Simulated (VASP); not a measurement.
# SiGe2 (Fm-3m) in VASP: vibrations by perturbation theory with LDA

Aim: the vibrations by perturbation theory of SiGe2 with LDA.

Everything below comes from runs of VASP 6.6.1. Logs are shortened: lines on timing, memory, paths and dates and some standing lists are left out, and cuts for length are marked.

### 1 The cell of the first run

The structure is cubic, space group Fm-3m (No. 225). The conventional cell has a = 6.082 Å, b = 6.082 Å, c = 6.082 Å, α = 90.00°, β = 90.00°, γ = 90.00°. Within 3.5 Å of Si (site symmetry m-3m) lie 8 Ge at 2.63 Å. Ge (site symmetry -43m) has 4 Si at 2.63 Å and 6 Ge at 3.04 Å within 3.5 Å.

### 2 Vibrations by perturbation theory, LDA

File INCAR:

```
SYSTEM = SiGe2
ALGO = Normal
EDIFF = 1E-8
ENCUT = 520
IBRION = 8
ISIF = 2
ISMEAR = -1
LASPH = .True.
LCHARG = .False.
LREAL = .False.
LWAVE = .False.
NBANDS = 23
NELM = 80
NSW = 1
PREC = Accurate
SIGMA = 0.15
```

File KPOINTS:

```
k-points
0
Gamma
  12 12 12
  0 0 0
```

File POSCAR:

```
SiGe2
1.0
    0.0000000000      3.0410000000      3.0410000000
    3.0410000000      0.0000000000      3.0410000000
    3.0410000000      3.0410000000      0.0000000000
Si Ge
1 2
Direct
    0.0000000000      0.0000000000      0.0000000000
    0.2500000000      0.2500000000      0.2500000000
    0.7500000000      0.7500000000      0.7500000000
```

Potentials or basis: VASP PAW LDA potentials, release 64 (Si, Ge_d).

Launch:

```bash
$ cat potpaw_LDA.64/Si/POTCAR potpaw_LDA.64/Ge_d/POTCAR > POTCAR
$ mpirun -np 1 vasp_std > vasp.out
```

OUTCAR:

```text
SYSTEM = SiGe2
   EDIFF = 1E-8
   ENCUT = 520
   IBRION = 8
   ISIF = 2
   ISMEAR = -1
   LASPH = .True.
   LREAL = .False.
   NELM = 80
   NSW = 1
   PREC = Accurate

 ion  position               nearest neighbor table
   1  0.000  0.000  0.000-   3 2.63   3 2.63   3 2.63   2 2.63   2 2.63   2 2.63   3 2.63   2 2.63

   2  0.250  0.250  0.250-   1 2.63   1 2.63   1 2.63   1 2.63
   3  0.750  0.750  0.750-   1 2.63   1 2.63   1 2.63   1 2.63

  LATTYP: Found a face centered cubic cell.
 ALAT       =     6.0820000000

  Lattice vectors:

 A1 = (   0.0000000000,   3.0410000000,   3.0410000000)
 A2 = (   3.0410000000,   0.0000000000,   3.0410000000)
 A3 = (   3.0410000000,   3.0410000000,   0.0000000000)

Analysis of symmetry for initial positions (statically):
=====================================================================
 Subroutine PRICEL returns:
 Original cell was already a primitive cell.

 Routine SETGRP: Setting up the symmetry group for a
 face centered cubic supercell.

 Subroutine GETGRP returns: Found 48 space group operations
 (whereof 48 operations were pure point group operations)
 out of a pool of 48 trial point group operations.

The static configuration has the point symmetry O_h .

Analysis of symmetry for dynamics (positions and initial velocities):
=====================================================================
 Subroutine PRICEL returns:
 Original cell was already a primitive cell.

 Routine SETGRP: Setting up the symmetry group for a
 face centered cubic supercell.

 Subroutine GETGRP returns: Found 48 space group operations
 (whereof 48 operations were pure point group operations)
 out of a pool of 48 trial point group operations.

The dynamic configuration has the point symmetry O_h .

 Subroutine INISYM returns: Found 48 space group operations
 (whereof 48 operations are pure point group operations),
 and found     1 'primitive' translations

----------------------------------------------------------------------------------------

                                     Primitive cell

  volume of cell :      56.2444

  direct lattice vectors                    reciprocal lattice vectors
     0.000000000  3.041000000  3.041000000    -0.164419599  0.164419599  0.164419599
     3.041000000  0.000000000  3.041000000     0.164419599 -0.164419599  0.164419599
     3.041000000  3.041000000  0.000000000     0.164419599  0.164419599 -0.164419599

  length of vectors
     4.300623443  4.300623443  4.300623443     0.284783099  0.284783099  0.284783099

  position of ions in fractional coordinates (direct lattice)
     0.000000000  0.000000000  0.000000000
     0.250000000  0.250000000  0.250000000
     0.750000000  0.750000000  0.750000000

  ion indices of the primitive-cell ions
   primitive index   ion index
                 1           1
                 2           2
                 3           3

----------------------------------------------------------------------------------------

 KPOINTS: k-points

Automatic generation of k-mesh.
 Grid dimensions read from file:
 generate k-points for:   12   12   12

 Generating k-lattice:

  Cartesian coordinates                     Fractional coordinates (reciprocal lattice)
    -0.013701633  0.013701633  0.013701633     0.083333333  0.000000000  0.000000000
     0.013701633 -0.013701633  0.013701633     0.000000000  0.083333333  0.000000000
     0.013701633  0.013701633 -0.013701633     0.000000000  0.000000000  0.083333333

  Length of vectors
     0.023731925  0.023731925  0.023731925

  Shift w.r.t. Gamma in fractional coordinates (k-lattice)
     0.000000000  0.000000000  0.000000000

 Subroutine IBZKPT returns following result:
 ===========================================

 Found     72 irreducible k-points:

 Following reciprocal coordinates:
            Coordinates               Weight
  0.000000  0.000000  0.000000      1.000000
  0.083333  0.000000  0.000000      8.000000
  0.166667  0.000000  0.000000      8.000000
  0.250000  0.000000  0.000000      8.000000
  0.333333  0.000000  0.000000      8.000000
  0.416667  0.000000  0.000000      8.000000
[... 16 lines left out ...]
  0.500000  0.166667  0.000000     24.000000
 -0.416667  0.166667  0.000000     24.000000
[... 20 lines left out ...]
   LREAL  =      F    real-space projection
   EDIFFG = 0.1E-06   stopping-criterion for IOM
   NSW    =      1    number of steps for IOM
   IBRION =      8    ionic relax: 0-MD 1-quasi-New 2-CG
   NFREE  =      0    steps in history (QN), initial steepest desc. (CG)
   ISIF   =      2    stress and relaxation
   ISYM   =      2    0-nonsym 1-usesym 2-fastsym
   POTIM  = 0.5000    time-step for ionic-motion
   TEBEG  =    0.0;   TEEND  =   0.0 temperature during run
   PSTRESS=    0.0 pullay stress
   NELECT =      32.0000    total number of electrons
   NUPDOWN=      -1.0000    fix difference up-down
   EMIN   =  10.00;   EMAX   =-10.00  energy-range for DOS
   EFERMI =   0.00;   METHOD = LEGACY
   ISMEAR =    -1;   SIGMA  =   0.15  broadening in eV -4-tet -1-fermi 0-gaus
   EFERMI_NEDOS =   21; number of points for ismear=-14 and -15
   IALGO  =     38    algorithm
   IMIX   =      4    mixing-type and parameters
     AMIX     =   0.40;   BMIX     =  1.00
     AMIX_MAG =   1.60;   BMIX_MAG =  1.00
  volume/ion in A,a.u.               =      18.75       126.52
  Fermi-wavevector in a.u.,A,eV,Ry     =   1.356537  2.563484 25.037352  1.840193
  Thomas-Fermi vector in A             =   2.483532
   LORBIT       =      0    0 simple, 1 ext, 2 COOP (PROOUT), +10 PAW based schemes
   GGA     = CA    functional components
   LHFCALC =     F    Hartree Fock is set to
   AEXX    =    0.0000 exact exchange contribution
   IVDW    =     0    specifies the selected vdW correction
   LEPSILON=     F    determine dielectric tensor
   LRPA    =     F    only Hartree local field effects (RPA)
 non-spin polarized calculation
  energy-cutoff  :      520.00
  volume of cell :       56.24
 maximum number of plane-waves:      1540
   NGX = 15   NGY = 15   NGZ = 15

--------------------------------------- Ionic step        1  -------------------------------------------

 number of electron      32.0000003 magnetization

 Free energy of the ion-electron system (eV)
  ---------------------------------------------------
  ext. energy  EPLUGINS =         0.00000000
  ---------------------------------------------------
  free energy    TOTEN  =       -15.30972629 eV

  energy without entropy =      -15.20590122  energy(sigma->0) =      -15.25781376

 E-fermi :   6.7084     XC(G=0): -10.9626

 val. band max:        6.6784068070   @ k =  -0.3333   0.3333   0.0833
 cond. band min:       6.7118314363   @ k =  -0.3333   0.2500   0.0000
 fundamental gap:      0.0334246293
 Fermi energy:         6.7084033580

 k-point     1 :       0.0000    0.0000    0.0000
  band No.  band energies     occupation
      1     -18.1517      2.00000
      2     -18.1517      2.00000
      3     -18.1263      2.00000
      4     -18.1263      2.00000
      5     -18.1263      2.00000
      6     -18.0695      2.00000
[... 613 lines left out ...]
     22      14.4298      0.00000
     23      15.8827      0.00000

 [... further k-points ...]

------------------------ aborting loop because EDIFF is reached ----------------------------------------

  FORCE on cell =-STRESS in cart. coord.  units (eV):
  Direction    XX          YY          ZZ          XY          YZ          ZX
  --------------------------------------------------------------------------------------
  -------------------------------------------------------------------------------------
  Total       -0.0205694     -0.0205694     -0.0205694     -0.0000000      0.0000000      0.0000000
  in kB       -0.5859403     -0.5859403     -0.5859403     -0.0000000      0.0000000      0.0000000
  external PRESSURE =      -0.5859403 kB  Pullay stress =       0.0000000 kB

 VOLUME and BASIS-vectors are now :
 -----------------------------------------------------------------------------
  energy-cutoff  :      520.00
  volume of cell :       56.24
      direct lattice vectors                 reciprocal lattice vectors
     0.000000000  3.041000000  3.041000000    -0.164419599  0.164419599  0.164419599
     3.041000000  0.000000000  3.041000000     0.164419599 -0.164419599  0.164419599
     3.041000000  3.041000000  0.000000000     0.164419599  0.164419599 -0.164419599

 POSITION                                       TOTAL-FORCE (eV/Angst)
 -----------------------------------------------------------------------------------
      0.00000      0.00000      0.00000        -0.000000     -0.000000     -0.000000
      1.52050      1.52050      1.52050         0.000000      0.000000     -0.000000
      4.56150      4.56150      4.56150        -0.000000      0.000000      0.000000
 -----------------------------------------------------------------------------------
    total drift:                               -0.000000     -0.000000      0.000000

  FREE ENERGIE OF THE ION-ELECTRON SYSTEM (eV)
  ---------------------------------------------------
  free  energy   TOTEN  =       -15.3097262878 eV

  energy  without entropy=      -15.2059012246  energy(sigma->0) =      -15.25781376

[... ionic steps 2 to 3 ...]

--------------------------------------- Ionic step        4  -------------------------------------------

------------------------ aborting loop because EDIFF is reached ----------------------------------------

[... ionic steps 5 to 6 ...]

--------------------------------------- Ionic step        7  -------------------------------------------

 Free energy of the ion-electron system (eV)
  ---------------------------------------------------
  ---------------------------------------------------
  free energy    TOTEN  =        -0.19795729 eV

  energy without entropy =       -0.19795729

------------------------ aborting loop because EDIFF is reached ----------------------------------------

 INTERNAL STRAIN TENSOR  FOR ION    2  DIRECTION 1   (eV/Angst):
 -----------------------------------------------------------------------------
    -0.00838  0.00000  0.00000
     0.00000  0.00369 -4.32779
     0.00000 -4.32779  0.00369

 INTERNAL STRAIN TENSOR FOR ION    3 for displacements in x,y,z  (eV/Angst):
          X           Y           Z          XY          YZ          ZX
  --------------------------------------------------------------------------------
  x     0.00000    -0.00000    -0.00000     0.00000     4.32779     0.00000
  y     0.00000    -0.00000     0.00000     0.00000     0.00000     4.32779
  z    -0.00000    -0.00000    -0.00000     4.32779     0.00000     0.00000

 SECOND DERIVATIVES (NOT SYMMETRIZED)
 ------------------------------------
               1X          1Y          1Z          2X          2Y          2Z          3X          3Y          3Z
  1X    -4.698691    0.000000    0.000000    2.349345    0.000000    0.000000    2.349345    0.000000    0.000000
  1Y     0.000000   -4.698691    0.000000    0.000000    2.349345    0.000000    0.000000    2.349345    0.000000
  1Z     0.000000    0.000000   -4.698691    0.000000    0.000000    2.349345    0.000000    0.000000    2.349345
  2X     2.334354    0.000000    0.000000   -3.724507    0.000000    0.000000    1.390153    0.000000    0.000000
  2Y     0.000000    2.334354    0.000000    0.000000   -3.724507    0.000000    0.000000    1.390153    0.000000
  2Z     0.000000    0.000000    2.334354    0.000000    0.000000   -3.724507    0.000000    0.000000    1.390153
  3X     2.334354    0.000000    0.000000    1.390153    0.000000    0.000000   -3.724507    0.000000    0.000000
  3Y     0.000000    2.334354    0.000000    0.000000    1.390153    0.000000    0.000000   -3.724507    0.000000
  3Z     0.000000    0.000000    2.334354    0.000000    0.000000    1.390153    0.000000    0.000000   -3.724507

 Eigenvectors and eigenvalues of the dynamical matrix
 ----------------------------------------------------

   1 f  =    6.981840 THz    43.868196 2PiTHz  232.889121 cm-1    28.874558 meV
             X         Y         Z           dx          dy          dz
      0.000000  0.000000  0.000000    -0.000000    0.000000    0.915866
      1.520500  1.520500  1.520500     0.000000   -0.000000   -0.283892
      4.561500  4.561500  4.561500    -0.000000    0.000000   -0.283892
[... 43 lines left out ...]
   9 f/i=    0.008217 THz     0.051631 2PiTHz    0.274100 cm-1     0.033984 meV
             X         Y         Z           dx          dy          dz
      0.000000  0.000000  0.000000    -0.115917   -0.324129    0.206621
      1.520500  1.520500  1.520500    -0.186981   -0.522839    0.333292
      4.561500  4.561500  4.561500    -0.186981   -0.522839    0.333292

--------------------------------------------------------------------------------------------------------

 ELASTIC MODULI CONTR FROM IONIC RELAXATION (kBar)
 Direction    XX          YY          ZZ          XY          YZ          ZX
 --------------------------------------------------------------------------------
 XX          -0.0000      0.0000      0.0000      0.0000     -0.0000     -0.0000
 YY           0.0000     -0.0000      0.0000      0.0000      0.0000      0.0000
 ZZ           0.0000      0.0000     -0.0000      0.0000      0.0000     -0.0000
 XY           0.0000      0.0000      0.0000   -208.6298     -0.0000      0.0000
 YZ          -0.0000      0.0000      0.0000     -0.0000   -208.6298     -0.0000
 ZX          -0.0000      0.0000     -0.0000      0.0000     -0.0000   -208.6298
 --------------------------------------------------------------------------------
```

It took 13 min on 1 thread of AMD EPYC 7R43 (Zen 3), shared host; peak memory 0.7 GiB.

What came out:

```yaml
Highest_phonon_frequency_at_Γ_LO-TO_splitting_left_out: 233 cm⁻¹
```

Phonon frequencies in cm⁻¹ (negative: imaginary):
```
              q point                    frequencies
(0.000, 0.000, 0.000)  0 0 0 138 138 138 233 233 233
```
